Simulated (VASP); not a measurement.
# Mo3W (Fm-3m) in VASP: notebook

Runs on Mo3W. Level: PBE. Tasks: relaxation of cell and atoms, single point.

Everything below comes from runs of VASP 6.6.1. Logs are shortened: lines on timing, memory, paths and dates and some standing lists are left out, and cuts for length are marked.

**1. The cell of the first run**

It takes space group Fm-3m (No. 225, cubic). Conventional cell: a = 6.360 Å, b = 6.360 Å, c = 6.360 Å, α = 90.00°, β = 90.00°, γ = 90.00°. Within 3.6 Å of Mo (site symmetry -43m) lie 10 Mo at 2.75 to 3.18 Å and 4 W at 2.75 Å. Within 3.6 Å of Mo (site symmetry m-3m) lie 8 Mo at 2.75 Å and 6 W at 3.18 Å. W (site symmetry m-3m) has 14 Mo at 2.75 to 3.18 Å within 3.6 Å.

**2. Relaxation of cell and atoms, PBE**

Contents of INCAR:

```
SYSTEM = Mo3W
  PREC = Accurate
  ENCUT = 500
  EDIFF = 1E-7
  ISMEAR = 0
  SIGMA = 0.2
  LREAL = .False.
  LASPH = .True.
  NELM = 120
  ALGO = Normal
  ISIF = 3
  LWAVE = .False.
  LCHARG = .False.
  GGA = PE
  IBRION = 2
  NSW = 36
  EDIFFG = -0.08
  GGA_COMPAT = .False.
  NELMIN = 4
```

Contents of KPOINTS:

```
Automatic mesh
0
Gamma
  5 5 5
  0 0 0
```

Contents of POSCAR:

```
Mo3W
1.0
    0.0000000000      3.1800000000      3.1800000000
    3.1800000000      0.0000000000      3.1800000000
    3.1800000000      3.1800000000      0.0000000000
Mo W
3 1
Direct
    0.2500000000      0.2500000000      0.2500000000
    0.7500000000      0.7500000000      0.7500000000
    0.5000000000      0.5000000000      0.5000000000
    0.0000000000      0.0000000000      0.0000000000
```

Potentials or basis: VASP PAW PBE potentials, release 64 (Mo_sv, W_sv).

Run with:

```console
cat potpaw_PBE.64/Mo_sv/POTCAR potpaw_PBE.64/W_sv/POTCAR > POTCAR
mpirun -np 1 vasp_std > vasp.out
```

OUTCAR:

```text
SYSTEM = Mo3W
   PREC = Accurate
   ENCUT = 500
   EDIFF = 1E-7
   ISMEAR = 0
   LREAL = .False.
   LASPH = .True.
   NELM = 120
   ISIF = 3
   GGA = PE
   IBRION = 2
   NSW = 36
   EDIFFG = -0.08
   NELMIN = 4

 ion  position               nearest neighbor table
   1  0.250  0.250  0.250-   3 2.75   4 2.75   4 2.75   4 2.75   4 2.75   3 2.75   3 2.75   3 2.75
                             2 3.18   2 3.18   2 3.18   2 3.18   2 3.18   2 3.18
   2  0.750  0.750  0.750-   3 2.75   4 2.75   3 2.75   3 2.75   3 2.75   4 2.75   4 2.75   4 2.75
                             1 3.18   1 3.18   1 3.18   1 3.18   1 3.18   1 3.18
   3  0.500  0.500  0.500-   1 2.75   2 2.75   1 2.75   1 2.75   1 2.75   2 2.75   2 2.75   2 2.75
                             4 3.18   4 3.18   4 3.18   4 3.18   4 3.18   4 3.18
   4  0.000  0.000  0.000-   1 2.75   2 2.75   2 2.75   2 2.75   2 2.75   1 2.75   1 2.75   1 2.75
                             3 3.18   3 3.18   3 3.18   3 3.18   3 3.18   3 3.18

  LATTYP: Found a face centered cubic cell.
 ALAT       =     6.3600000000

  Lattice vectors:

 A1 = (   0.0000000000,   3.1800000000,   3.1800000000)
 A2 = (   3.1800000000,   0.0000000000,   3.1800000000)
 A3 = (   3.1800000000,   3.1800000000,   0.0000000000)

Analysis of symmetry for initial positions (statically):
=====================================================================
 Subroutine PRICEL returns:
 Original cell was already a primitive cell.

 Routine SETGRP: Setting up the symmetry group for a
 face centered cubic supercell.

 Subroutine GETGRP returns: Found 48 space group operations
 (whereof 48 operations were pure point group operations)
 out of a pool of 48 trial point group operations.

The static configuration has the point symmetry O_h .

Analysis of symmetry for dynamics (positions and initial velocities):
=====================================================================
 Subroutine PRICEL returns:
 Original cell was already a primitive cell.

 Routine SETGRP: Setting up the symmetry group for a
 face centered cubic supercell.

 Subroutine GETGRP returns: Found 48 space group operations
 (whereof 48 operations were pure point group operations)
 out of a pool of 48 trial point group operations.

The dynamic configuration has the point symmetry O_h .

 Subroutine INISYM returns: Found 48 space group operations
 (whereof 48 operations are pure point group operations),
 and found     1 'primitive' translations

----------------------------------------------------------------------------------------

                                     Primitive cell

  volume of cell :      64.3149

  direct lattice vectors                    reciprocal lattice vectors
     0.000000000  3.180000000  3.180000000    -0.157232704  0.157232704  0.157232704
     3.180000000  0.000000000  3.180000000     0.157232704 -0.157232704  0.157232704
     3.180000000  3.180000000  0.000000000     0.157232704  0.157232704 -0.157232704

  length of vectors
     4.497199128  4.497199128  4.497199128     0.272335033  0.272335033  0.272335033

  position of ions in fractional coordinates (direct lattice)
     0.250000000  0.250000000  0.250000000
     0.750000000  0.750000000  0.750000000
     0.500000000  0.500000000  0.500000000
     0.000000000  0.000000000  0.000000000

  ion indices of the primitive-cell ions
   primitive index   ion index
                 1           1
                 2           2
                 3           3
                 4           4

----------------------------------------------------------------------------------------

 KPOINTS: Automatic mesh

Automatic generation of k-mesh.
 Grid dimensions read from file:
 generate k-points for:    5    5    5

 Generating k-lattice:

  Cartesian coordinates                     Fractional coordinates (reciprocal lattice)
    -0.031446541  0.031446541  0.031446541     0.200000000  0.000000000  0.000000000
     0.031446541 -0.031446541  0.031446541     0.000000000  0.200000000  0.000000000
     0.031446541  0.031446541 -0.031446541     0.000000000  0.000000000  0.200000000

  Length of vectors
     0.054467007  0.054467007  0.054467007

  Shift w.r.t. Gamma in fractional coordinates (k-lattice)
     0.000000000  0.000000000  0.000000000

 Subroutine IBZKPT returns following result:
 ===========================================

 Found     10 irreducible k-points:

 Following reciprocal coordinates:
            Coordinates               Weight
  0.000000  0.000000  0.000000      1.000000
  0.200000  0.000000  0.000000      8.000000
  0.400000  0.000000  0.000000      8.000000
  0.200000  0.200000  0.000000      6.000000
  0.400000  0.200000  0.000000     24.000000
 -0.400000  0.200000  0.000000     24.000000
 -0.200000  0.200000  0.000000     12.000000
  0.400000  0.400000  0.000000      6.000000
 -0.400000  0.400000  0.000000     12.000000
 -0.400000  0.400000  0.200000     24.000000
   k-points           NKPTS =     10   k-points in BZ     NKDIM =     10   number of bands    NBANDS=     33
   number of dos      NEDOS =    301   number of ions     NIONS =      4
   total plane-waves  NPLWV =  46656
   dimension x,y,z NGX =    36 NGY =   36 NGZ =   36
   dimension x,y,z NGXF=    72 NGYF=   72 NGZF=   72
   ions per type =               3   1
   NGX,Y,Z   is equivalent  to a cutoff of  13.31, 13.31, 13.31 a.u.
   NGXF,Y,Z  is equivalent  to a cutoff of  26.62, 26.62, 26.62 a.u.
 SYSTEM =  Mo3W
   PREC   = accura    normal or accurate (medium, high low for compatibility)
   ISTART =      0    job   : 0-new  1-cont  2-samecut
   ICHARG =      2    charge: 1-file 2-atom 10-const
   ISPIN  =      1    spin polarized calculation?
   LNONCOLLINEAR =      F non collinear calculations
   LSORBIT =      F    spin-orbit coupling
   LASPH  =      T    aspherical Exc in radial PAW
   ENCUT  =  500.0 eV  36.75 Ry    6.06 a.u.   8.20  8.20  8.20*2*pi/ulx,y,z
   NELM   =    120;   NELMIN=  4; NELMDL= -5     # of ELM steps
   EDIFF  = 0.1E-06   stopping-criterion for ELM
   LREAL  =      F    real-space projection
   EDIFFG = -.8E-01   stopping-criterion for IOM
   NSW    =     36    number of steps for IOM
   IBRION =      2    ionic relax: 0-MD 1-quasi-New 2-CG
   NFREE  =      1    steps in history (QN), initial steepest desc. (CG)
   ISIF   =      3    stress and relaxation
   ISYM   =      2    0-nonsym 1-usesym 2-fastsym
   POTIM  = 0.5000    time-step for ionic-motion
   TEBEG  =    0.0;   TEEND  =   0.0 temperature during run
   PSTRESS=    0.0 pullay stress
   NELECT =      56.0000    total number of electrons
   NUPDOWN=      -1.0000    fix difference up-down
   EMIN   =  10.00;   EMAX   =-10.00  energy-range for DOS
   EFERMI =   0.00;   METHOD = LEGACY
   ISMEAR =     0;   SIGMA  =   0.20  broadening in eV -4-tet -1-fermi 0-gaus
   EFERMI_NEDOS =   21; number of points for ismear=-14 and -15
   IALGO  =     38    algorithm
   IMIX   =      4    mixing-type and parameters
     AMIX     =   0.40;   BMIX     =  1.00
     AMIX_MAG =   1.60;   BMIX_MAG =  1.00
  volume/ion in A,a.u.               =      16.08       108.50
  Fermi-wavevector in a.u.,A,eV,Ry     =   1.563269  2.954150 33.250054  2.443810
  Thomas-Fermi vector in A             =   2.666065
   LORBIT       =      0    0 simple, 1 ext, 2 COOP (PROOUT), +10 PAW based schemes
   GGA     = PE    functional components
   LHFCALC =     F    Hartree Fock is set to
   AEXX    =    0.0000 exact exchange contribution
   IVDW    =     0    specifies the selected vdW correction
   LEPSILON=     F    determine dielectric tensor
   LRPA    =     F    only Hartree local field effects (RPA)
 conjugate gradient relaxation of ions
 non-spin polarized calculation
 Gauss-broadening in eV      SIGMA  =   0.20
  energy-cutoff  :      500.00
  volume of cell :       64.31
 maximum number of plane-waves:      1642
 NGX is ok and might be reduce to    36

--------------------------------------- Ionic step        1  -------------------------------------------

 number of electron      56.0000008 magnetization

 Free energy of the ion-electron system (eV)
  ---------------------------------------------------
  ext. energy  EPLUGINS =         0.00000000
  ---------------------------------------------------
  free energy    TOTEN  =       -45.81087198 eV

  energy without entropy =      -45.75471559  energy(sigma->0) =      -45.78279379

------------------------ aborting loop because EDIFF is reached ----------------------------------------

  FORCE on cell =-STRESS in cart. coord.  units (eV):
  Direction    XX          YY          ZZ          XY          YZ          ZX
  --------------------------------------------------------------------------------------
  -------------------------------------------------------------------------------------
  Total       -1.2184452     -1.2184452     -1.2184452      0.0000000     -0.0000000      0.0000000
  in kB      -30.3532523    -30.3532523    -30.3532523      0.0000000     -0.0000000      0.0000000
  external PRESSURE =     -30.3532523 kB  Pullay stress =       0.0000000 kB
[... 61 lines left out ...]
  energy  without entropy=      -45.7056526955  energy(sigma->0) =      -45.73235402

--------------------------------------- Ionic step        3  -------------------------------------------

 number of electron      56.0000006 magnetization

 Free energy of the ion-electron system (eV)
  ---------------------------------------------------
  ext. energy  EPLUGINS =         0.00000000
  ---------------------------------------------------
  free energy    TOTEN  =       -45.81796111 eV

  energy without entropy =      -45.76231691  energy(sigma->0) =      -45.79013901

 E-fermi :  12.1694     XC(G=0): -13.3791

 val. band max:       12.0489100231   @ k =  -0.4000   0.4000   0.0000
 cond. band min:      12.2110138468   @ k =   0.4000   0.4000   0.0000
 fundamental gap:      0.1621038237
 Fermi energy:        12.1693734941

 k-point     1 :       0.0000    0.0000    0.0000
  band No.  band energies     occupation
      1     -61.9792      2.00000
      2     -49.1341      2.00000
      3     -48.8679      2.00000
      4     -48.8176      2.00000
      5     -26.2261      2.00000
      6     -26.2261      2.00000
[... 380 lines left out ...]
  FREE ENERGIE OF THE ION-ELECTRON SYSTEM (eV)
  ---------------------------------------------------
  free  energy   TOTEN  =       -45.8179611090 eV

  energy  without entropy=      -45.7623169063  energy(sigma->0) =      -45.79013901

 reached required accuracy - stopping structural energy minimisation
```

Wall time 1.9 min (1 thread of Intel Xeon 8481C, shared host); peak memory 0.21 GiB.

What came out:

```yaml
Free_energy: -45.8180 eV
Relaxed_volume: 15.90 Å³/atom
Relaxed_cell: a = 4.480 Å, b = 4.480 Å, c = 4.480 Å, α = 60.00°, β = 60.00°, γ = 60.00°
Space_group_after_relaxing_to_0.1_Å: Fm-3m (No. 225)
Energy_gained_by_relaxing: 1.8 meV/atom
Ionic_steps: 3
Pressure_after_relaxing: 0.0 GPa
Band_gap_on_the_k_mesh: zero (bands 28 and 29 overlap by 0.27 eV)
```

The path:
| step | energy change (eV) | largest force (eV/Å) | pressure (GPa) | volume (Å³) |
| --- | --- | --- | --- | --- |
| 1 | 0.0000 | 0.0000 | -3.04 | 64.31 |
| 2 | 0.0518 | 0.0000 | 9.46 | 61.52 |
| 3 | -0.0071 | 0.0000 | -0.04 | 63.58 |

Final structure:
```xyz
4
Lattice="0.0000 3.1679 3.1679 3.1679 0.0000 3.1679 3.1679 3.1679 0.0000" Properties=species:S:1:pos:R:3 pbc="T T T"
Mo    1.5840    1.5840    1.5840
Mo    4.7519    4.7519    4.7519
Mo    3.1679    3.1679    3.1679
W     0.0000    0.0000    0.0000
```

Caveat: spin-orbit coupling is left out, which moves the levels of the heavy elements.

**3. Single point, PBE**

This run uses another cell than the first one, of 15.91 Å³/atom.

Contents of INCAR:

```
  ALGO = Normal
  EDIFF = 1E-6
  ENCUT = 500
  GGA = PE
  GGA_COMPAT = False
  ISIF = 2
  ISMEAR = 0
  LASPH = True
  LCHARG = False
  LREAL = False
  LWAVE = False
  NBANDS = 36
  NELM = 120
  PREC = Accurate
  SIGMA = 0.2
```

Contents of KPOINTS:

```
k-points
0
Gamma
  5 5 5
```

Contents of POSCAR:

```
Mo3W
1.0
    0.0000000000      3.1686972112      3.1686972112
    3.1686972112      0.0000000000      3.1686972112
    3.1686972112      3.1686972112      0.0000000000
Mo W
3 1
Direct
    0.2500000000      0.2500000000      0.2500000000
    0.7500000000      0.7500000000      0.7500000000
    0.0000000000      0.0000000000      0.0000000000
    0.5000000000      0.5000000000      0.5000000000
```

Potentials or basis: VASP PAW PBE potentials, release 64 (Mo_sv, W_sv).

Run with:

```console
cat potpaw_PBE.64/Mo_sv/POTCAR potpaw_PBE.64/W_sv/POTCAR > POTCAR
mpirun -np 1 vasp_std > vasp.out
```

It took 42 s on 1 thread of Intel Xeon 8481C, shared host; peak memory 0.2 GiB.

The run converged. Its results:

```yaml
Free_energy: -45.8177 eV
Pressure: -0.2 GPa
Band_gap_on_the_k_mesh: zero (bands 28 and 29 overlap by 0.27 eV)
```

Levels at points of the mesh, in eV from the Fermi level:
| k point | band 25 | band 26 | band 27 | band 28 | band 29 | band 30 | band 31 | band 32 |
| --- | --- | --- | --- | --- | --- | --- | --- | --- |
| (0.00, 0.00, 0.00) | -2.70 | -1.38 | -1.38 | -1.38 | 1.62 | 1.62 | 2.33 | 2.33 |

Caveat: spin-orbit coupling is left out, which moves the levels of the heavy elements.

The gap in the log of VASP goes by the Fermi energy; the results here count the filled bands.